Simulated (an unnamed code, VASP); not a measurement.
## One calculation of Pd, two programs

```
Pd
1.0
     2.77971    0.00000    0.00000
    -1.38986    2.40730    0.00000
     0.00000    0.00000    9.17869
Pd
4
Cartesian
  0.0000 0.0000 0.0000
  0.1409 1.6862 2.4110
  0.0000 0.0000 4.5893
  1.3899 0.8024 6.8840
```

Alike in both runs: task single point; functional PBE; k mesh 18 × 18 × 6; occupations gaussian, width 0.15 eV; no spin polarisation.

|  | VASP | unnamed code |
| --- | --- | --- |
| version | VASP 6.6.1 | unnamed code |
| potentials or method | VASP PAW PBE potentials, release 64 (Pd) | scalar-relativistic, plane waves, PAW |
| plane-wave cutoff (eV) | 520 | 420 |
| valence electrons in the cell | 40 | 72 |

|  | VASP | unnamed code | unnamed code less VASP |
| --- | --- | --- | --- |
| gap on the k mesh at the Fermi level (eV) | none | none | - |
| pressure (GPa) | 0.7 | 1.0 | +0.30 |
| traceless stress, the component that is largest in VASP (GPa) | 0.86 | 0.87 | +0.008 |
| rms of the force components (eV/Å) | 0.394 | 0.400 | +0.0054 |

Atom by atom the forces differ by 0.005 eV/Å (rms over components). A gap of «none» marks a metal or a gap that the smearing closes. VASP's potentials hold 40 valence electrons a cell and the unnamed code's 72, so a difference there can come from the potentials and not from the codes.

Time and hardware:

- unnamed code: 83 s of wall time on 1 thread of an Arm Neoverse V2, started by `dft run input.yaml --threads 1 --pin off --max-ram 2560MiB --backend cpu --events-out ev --progress --plain --runs-dir out`.

Each time is that of a single run on a host shared with other jobs, which can slow it. A time includes anything else that the run computed. The unnamed code was a development build. These times show the scale of the cost.
